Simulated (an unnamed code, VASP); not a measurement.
# One calculation of ZnSe, two programs

Contents of POSCAR:

```
ZnSe
1.0
    5.6658904671      0.0000000000      0.0000000000
    0.0000000000     -5.6658904671      0.0000000000
    0.0000000000      0.0000000000     -5.6658904671
Zn Se
4 4
Direct
    0.0000000000      0.0000000000      0.0000000000
    0.5000000000      0.5000000000      0.0000000000
    0.5000000000      0.0000000000      0.5000000000
    0.0000000000      0.5000000000      0.5000000000
    0.7500000000      0.7500000000      0.7500000000
    0.2500000000      0.2500000000      0.7500000000
    0.2500000000      0.7500000000      0.2500000000
    0.7500000000      0.2500000000      0.2500000000
```

The input INCAR.step1:

```
PREC = Accurate
ENCUT = 550
ISMEAR = 0
SIGMA = 0.05
LREAL = False
LASPH = True
NELM = 120
NBANDS = 46
GGA = PE
ALGO = Normal
EDIFF = 1E-5
LWAVE = True
LCHARG = False
GGA_COMPAT = False
```

The input INCAR.step2:

```
PREC = Accurate
ENCUT = 550
EDIFF = 1E-6
ISMEAR = 0
SIGMA = 0.05
LREAL = False
LASPH = True
NELM = 120
ALGO = Normal
ISIF = 2
LWAVE = False
LCHARG = True
METAGGA = R2SCAN
LMIXTAU = True
LELF = True
LVHAR = True
NBANDS = 46
ISTART = 1
GGA_COMPAT = False
```

Contents of KPOINTS:

```
regular mesh
0
Gamma
  6 6 6
```

Input for the unnamed code:

```yaml
crystal:
  lattice:
    - [5.6658904669, 0.0, 0.0]
    - [0.0, -5.6658904669, 0.0]
    - [0.0, 0.0, -5.6658904669]
  atoms:
    - { symbol: Zn, position: [0.0, 0.0, 0.0] }
    - { symbol: Zn, position: [0.5, 0.5, 0.0] }
    - { symbol: Zn, position: [0.5, 0.0, 0.5] }
    - { symbol: Zn, position: [0.0, 0.5, 0.5] }
    - { symbol: Se, position: [0.75, 0.75, 0.75] }
    - { symbol: Se, position: [0.25, 0.25, 0.75] }
    - { symbol: Se, position: [0.25, 0.75, 0.25] }
    - { symbol: Se, position: [0.75, 0.25, 0.25] }
basis:
  ecutwfc: 500
kpoints:
  mp_grid: { grid: [6, 6, 6] }
hamiltonian:
  xc: r2scan
scf:
  occupations: { method: gaussian, width: 0.05 }
output:
  forces: true
  stress: true
  eigenvalues: true
  write_density: true
  write_potential: true
  elf: true
  volumetric_format: npy
```

Alike in both runs: task single point; functional r2SCAN; k mesh 6 × 6 × 6; occupations gaussian, width 0.05 eV; no spin polarisation.

|  | VASP | unnamed code |
| --- | --- | --- |
| version | VASP 6.6.1 | unnamed code |
| potentials or method | VASP PAW PBE potentials, release 64 (Zn, Se) | scalar-relativistic, plane waves, PAW |
| plane-wave cutoff (eV) | 550 | 500 |
| valence electrons in the cell | 72 | 112 |

The unnamed code gave:

* gap on the k mesh at the Fermi level (eV): 1.87
* least direct gap on the mesh (eV): 1.87
* pressure (GPa): 0.0

Question: Which values does VASP return?

Answer: gap on the k mesh at the Fermi level (eV): 1.87; least direct gap on the mesh (eV): 1.87; pressure (GPa): 0.1.

VASP's potentials were made for PBE, not for r2SCAN. VASP's potentials hold 72 valence electrons a cell and the unnamed code's 112, so a difference there can come from the potentials and not from the codes.

How long it took:

|  | unnamed code | VASP |
| --- | --- | --- |
| wall time | 12 s | not given |
| run on | 2 threads | 1 core |
| processor | Intel Xeon 6975P-C (Granite Rapids) | virtual AMD Turin |
| launch command | `dft run input.yaml --threads 2 --pin off --max-ram 5120MiB --backend cpu --events-out ev --progress --plain --runs-dir out` | `mpirun -np 1 vasp_std > vasp.out` |

Each time is that of a single run on a shared host, so it is rough. A time includes anything else that the run computed. The unnamed code was a development build.
